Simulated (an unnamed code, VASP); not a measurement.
**One calculation of CuO, two programs**

The input INCAR:

```
ALGO = Normal
EDIFF = 1E-6
EDIFFG = -0.005
ENCUT = 600
GGA = CA
IBRION = 2
ISIF = 3
ISMEAR = -1
LASPH = True
LCHARG = False
LREAL = False
LWAVE = False
NELM = 100
NSW = 80
PREC = Accurate
SIGMA = 0.05
```

File KPOINTS:

```
k-points
0
Gamma
  10 10 5
```

POSCAR

```
CuO
1.0
    2.3418500000     -1.7113000000      0.0000000000
    2.3418500000      1.7113000000      0.0000000000
   -0.8500274268      0.0000000000      5.0578693947
Cu O
2 2
Direct
    0.5000000000      0.0000000000      0.5000000000
    0.0000000000      0.5000000000      0.0000000000
    0.4184000000      0.5816000000      0.7500000000
    0.5816000000      0.4184000000      0.2500000000
```

Contents of input.yaml:

```yaml
crystal:
  lattice:
    - [2.34185, -1.7113, 0.0]
    - [2.34185, 1.7113, 0.0]
    - [-0.8500274268, 0.0, 5.0578693947]
  atoms:
    - { symbol: Cu, position: [0.5, 0.0, 0.5] }
    - { symbol: Cu, position: [0.0, 0.5, 0.0] }
    - { symbol: O, position: [0.4184, 0.5816, 0.75] }
    - { symbol: O, position: [0.5816, 0.4184, 0.25] }
kpoints:
  mp_grid: { grid: [10, 10, 5] }
scf:
  occupations: { method: fermi_dirac, width: 0.05 }
hamiltonian:
  xc: lda
  pseudopotentials: { kind: all_electron, lapw: { basis_error: 0.002 } }
output:
  forces: true
  stress: true
relax:
  f_tol: 0.005
  max_steps: 60
  cell: {}
```

Alike in both runs: task relaxation of cell and atoms; functional LDA; k mesh 10 × 10 × 5; occupations fermi-dirac, width 0.05 eV; no spin polarisation.

|  | VASP | unnamed code |
| --- | --- | --- |
| version | VASP 6.6.1 | unnamed code |
| potentials or method | VASP PAW LDA potentials, release 64 (Cu, O), cutoff 600 eV | all-electron LAPW, scalar-relativistic |

VASP gave:

| Property | Result |
| --- | --- |
| gap on the k mesh at the Fermi level, each at its own relaxed structure (eV) | none |
| relaxed volume (Å³/atom) | 10.30 |
| relaxed length of the cell vector where the two differ most in proportion (Å) | 5.058 |

Task: What did the unnamed code give for the same quantities?

Result: gap on the k mesh at the Fermi level, each at its own relaxed structure (eV): none; relaxed volume (Å³/atom): 10.28; relaxed length of the cell vector where the two differ most in proportion (Å): 5.045.

LDA's correlation is that of Perdew and Zunger in VASP and of Perdew and Wang (1992) in the unnamed code. A gap of «none» marks a metal or a gap that the smearing closes. The unnamed code ran all-electron here, and VASP with PAW potentials.

Time and hardware:

- unnamed code: 5.1 min of wall time on 2 threads of an Intel Xeon at 2.7 GHz, started by `dft run input.yaml --threads 2 --pin off --max-ram 6144MiB --backend cpu --events-out ev --progress --plain --runs-dir out`.

Each run was timed once on a shared host, so it is rough. The unnamed code's time covers its whole relaxation, of 10 steps. The unnamed code was a development build.
